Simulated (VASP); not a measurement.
# MoSeS in VASP: single point with LDA

Aim: the single point of MoSeS with LDA.

All numbers are computed with VASP 6.6.1; they aren't measurements. Logs are shortened: lines on timing, memory, paths and dates and some standing lists are left out, and cuts for length are marked.

## Step 1: The cell of the first run

The cell holds a slab with vacuum, 3 atoms: a = 3.181 Å, b = 3.181 Å, c = 24.954 Å, α = 90.00°, β = 90.00°, γ = 120.00°.

## Step 2: Single point, LDA

Contents of INCAR:

```
PREC = Accurate
ENCUT = 400
EDIFF = 1E-6
ISMEAR = 0
SIGMA = 0.04
LREAL = False
LASPH = True
NELM = 120
ALGO = Normal
ISIF = 2
LWAVE = False
LCHARG = False
LDIPOL = True
IDIPOL = 3
DIPOL = 0.5 0.5 0.648
GGA = CA
NBANDS = 20
GGA_COMPAT = False
NELMDL = -8
```

Contents of KPOINTS:

```
regular mesh
0
Gamma
  12 12 1
```

Contents of POSCAR:

```
MoSeS
1.0
    3.1813233503      0.0000000000      0.0000000000
   -1.5906616752      2.7551068390      0.0000000000
    0.0000000000      0.0000000000     24.9540814757
S Mo Se
1 1 1
Direct
    0.3333333333      0.6666666667      0.5836697145
    1.0000000000      0.0000000000      0.6462341085
    0.3333333333      0.6666666667      0.7139909361
```

Potentials or basis: VASP PAW LDA potentials, release 64 (S, Mo_sv, Se).

Run with:

```console
> cat potpaw_LDA.64/S/POTCAR potpaw_LDA.64/Mo_sv/POTCAR potpaw_LDA.64/Se/POTCAR > POTCAR
> mpirun -np 1 vasp_std > vasp.out
```

OUTCAR:

```text
PREC = Accurate
   ENCUT = 400
   EDIFF = 1E-6
   ISMEAR = 0
   LREAL = False
   LASPH = True
   NELM = 120
   ISIF = 2
   GGA = CA
   NELMDL = -8

 ion  position               nearest neighbor table
   1  0.333  0.667  0.584-   2 2.41   2 2.41   2 2.41
   2  0.000  0.000  0.646-   1 2.41   1 2.41   1 2.41   3 2.50   3 2.50   3 2.50
   3  0.333  0.667  0.714-   2 2.50   2 2.50   2 2.50

  LATTYP: Found a hexagonal cell.
 ALAT       =     3.1813233503
 C/A-ratio  =     7.8439311972

  Lattice vectors:

 A1 = (   3.1813233503,   0.0000000000,   0.0000000000)
 A2 = (  -1.5906616752,   2.7551068390,   0.0000000000)
 A3 = (   0.0000000000,   0.0000000000,  24.9540814757)

Analysis of symmetry for initial positions (statically):
=====================================================================
 Subroutine PRICEL returns:
 Original cell was already a primitive cell.

 Routine SETGRP: Setting up the symmetry group for a
 hexagonal supercell.

 Subroutine GETGRP returns: Found  6 space group operations
 (whereof  6 operations were pure point group operations)
 out of a pool of 24 trial point group operations.

The static configuration has the point symmetry C_3v.

Analysis of symmetry for dynamics (positions and initial velocities):
=====================================================================
 Subroutine PRICEL returns:
 Original cell was already a primitive cell.

 Routine SETGRP: Setting up the symmetry group for a
 hexagonal supercell.

 Subroutine GETGRP returns: Found  6 space group operations
 (whereof  6 operations were pure point group operations)
 out of a pool of 24 trial point group operations.

The dynamic configuration has the point symmetry C_3v.

 Subroutine INISYM returns: Found  6 space group operations
 (whereof  6 operations are pure point group operations),
 and found     1 'primitive' translations

----------------------------------------------------------------------------------------

                                     Primitive cell

  volume of cell :     218.7197

  direct lattice vectors                    reciprocal lattice vectors
     3.181323350  0.000000000  0.000000000     0.314334599  0.181481165  0.000000000
    -1.590661675  2.755106839  0.000000000     0.000000000  0.362962331  0.000000000
     0.000000000  0.000000000 24.954081476     0.000000000  0.000000000  0.040073605

  length of vectors
     3.181323350  3.181323350 24.954081476     0.362962331  0.362962331  0.040073605

  position of ions in fractional coordinates (direct lattice)
     0.333333333  0.666666667  0.583669714
     0.000000000  0.000000000  0.646234109
     0.333333333  0.666666667  0.713990936
[... 81 lines left out ...]
   TEBEG  =    0.0;   TEEND  =   0.0 temperature during run
   PSTRESS=    0.0 pullay stress
   NELECT =      26.0000    total number of electrons
   NUPDOWN=      -1.0000    fix difference up-down
   EMIN   =  10.00;   EMAX   =-10.00  energy-range for DOS
   EFERMI =   0.00;   METHOD = LEGACY
   ISMEAR =     0;   SIGMA  =   0.04  broadening in eV -4-tet -1-fermi 0-gaus
   EFERMI_NEDOS =   21; number of points for ismear=-14 and -15
   IALGO  =     38    algorithm
   IMIX   =      4    mixing-type and parameters
     AMIX     =   0.40;   BMIX     =  1.00
     AMIX_MAG =   1.60;   BMIX_MAG =  1.00
  volume/ion in A,a.u.               =      72.91       492.00
  Fermi-wavevector in a.u.,A,eV,Ry     =   0.804952  1.521139  8.815865  0.647948
  Thomas-Fermi vector in A             =   1.913105
   LORBIT       =      0    0 simple, 1 ext, 2 COOP (PROOUT), +10 PAW based schemes
   GGA     = CA    functional components
   LHFCALC =     F    Hartree Fock is set to
   AEXX    =    0.0000 exact exchange contribution
   IVDW    =     0    specifies the selected vdW correction
   LEPSILON=     F    determine dielectric tensor
   LRPA    =     F    only Hartree local field effects (RPA)
 non-spin polarized calculation
 Gauss-broadening in eV      SIGMA  =   0.04
  energy-cutoff  :      400.00
  volume of cell :      218.72
 maximum number of plane-waves:      4003
 NGX is ok and might be reduce to    24
   NGX = 11   NGY = 11   NGZ = 81

 dipolmoment           0.000000      0.000000      0.000020 electrons x Angstroem

 number of electron      25.9999997 magnetization

 dipolmoment           0.000000      0.000000     -0.032320 electrons x Angstroem

 Free energy of the ion-electron system (eV)
  ---------------------------------------------------
  ext. energy  EPLUGINS =         0.00000000
  ---------------------------------------------------
  free energy    TOTEN  =       -23.39779766 eV

  energy without entropy =      -23.39779766  energy(sigma->0) =      -23.39779766

 E-fermi :  -2.3636     XC(G=0):  -3.2603

 val. band max:       -2.6688053146   @ k =   0.3333   0.3333   0.0000
 cond. band min:      -0.9743224304   @ k =   0.1667   0.1667   0.0000
 fundamental gap:      1.6944828841
 Fermi energy:        -2.3635826431

 k-point     1 :       0.0000    0.0000    0.0000
  band No.  band energies     occupation
      1     -63.0738      2.00000
      2     -37.4687      2.00000
      3     -37.1916      2.00000
      4     -37.1916      2.00000
      5     -17.0892      2.00000
      6     -15.6832      2.00000
[... 426 lines left out ...]
     19       4.4411      0.00000
     20       6.6446      0.00000

------------------------ aborting loop because EDIFF is reached ----------------------------------------

 vacuum level on the upper side and lower side of the slab       (xc-potential included)        -0.335         0.317

  FORCE on cell =-STRESS in cart. coord.  units (eV):
  Direction    XX          YY          ZZ          XY          YZ          ZX
  --------------------------------------------------------------------------------------
  -------------------------------------------------------------------------------------
  Total       -0.3915134     -0.3915134     -1.1701460      0.0000000     -0.0000000     -0.0000000
  in kB       -2.8679351     -2.8679351     -8.5716177      0.0000000     -0.0000000     -0.0000000
  external PRESSURE =      -4.7691627 kB  Pullay stress =       0.0000000 kB

 VOLUME and BASIS-vectors are now :
 -----------------------------------------------------------------------------
  energy-cutoff  :      400.00
  volume of cell :      218.72
      direct lattice vectors                 reciprocal lattice vectors
     3.181323350  0.000000000  0.000000000     0.314334599  0.181481165  0.000000000
    -1.590661675  2.755106839  0.000000000     0.000000000  0.362962331  0.000000000
     0.000000000  0.000000000 24.954081476     0.000000000  0.000000000  0.040073605

 POSITION                                       TOTAL-FORCE (eV/Angst)
 -----------------------------------------------------------------------------------
     -0.00000      1.83674     14.56494        -0.000000      0.000000      0.685119
      0.00000      0.00000     16.12618         0.000000     -0.000000     -0.681505
     -0.00000      1.83674     17.81699        -0.000000     -0.000000     -0.003614
 -----------------------------------------------------------------------------------
    total drift:                                0.000000      0.000000      0.000816

  FREE ENERGIE OF THE ION-ELECTRON SYSTEM (eV)
  ---------------------------------------------------
  free  energy   TOTEN  =       -23.3977976619 eV

  energy  without entropy=      -23.3977976619  energy(sigma->0) =      -23.39779766

 vacuum level on the upper side and lower side of the slab         2.824         3.492
```

OSZICAR:

```text
N       E                     dE             d eps       ncg     rms          rms(c)
DAV:   1     0.123914205005E+03    0.12391E+03   -0.12060E+04  1056   0.818E+02
DAV:   2    -0.156156121504E+02   -0.13953E+03   -0.13693E+03  1080   0.200E+02
DAV:   3    -0.245303272535E+02   -0.89147E+01   -0.88516E+01   980   0.463E+01
DAV:   4    -0.246635630001E+02   -0.13324E+00   -0.13313E+00   980   0.617E+00
[... 18 lines left out ...]
DAV:  23    -0.233977872703E+02   -0.14828E-04   -0.41717E-07   716   0.219E-03    0.750E-04
DAV:  24    -0.233977932613E+02   -0.59910E-05   -0.12315E-07   652   0.107E-03    0.708E-04
DAV:  25    -0.233977958502E+02   -0.25889E-05   -0.57818E-08   600   0.753E-04    0.126E-04
DAV:  26    -0.233977973923E+02   -0.15421E-05   -0.46809E-08   604   0.523E-04    0.313E-04
DAV:  27    -0.233977976619E+02   -0.26965E-06   -0.51724E-09   520   0.267E-04
   1 F= -.23397798E+02 E0= -.23397798E+02  d E =-.161852E-28
```

It took 2.2 min on 1 thread of Intel Xeon (Emerald Rapids), shared host; peak memory 0.26 GiB.

Results:

```
Free energy            : -23.3978 eV
Largest force          : 0.685 eV/Å
Band gap on the k mesh : 1.69 eV (least direct gap 1.79 eV)
```

Forces in eV/Å, atoms in the order of the input:
```
S    0.000  0.000  0.685
Mo   0.000  0.000 -0.682
Se   0.000  0.000 -0.004
```
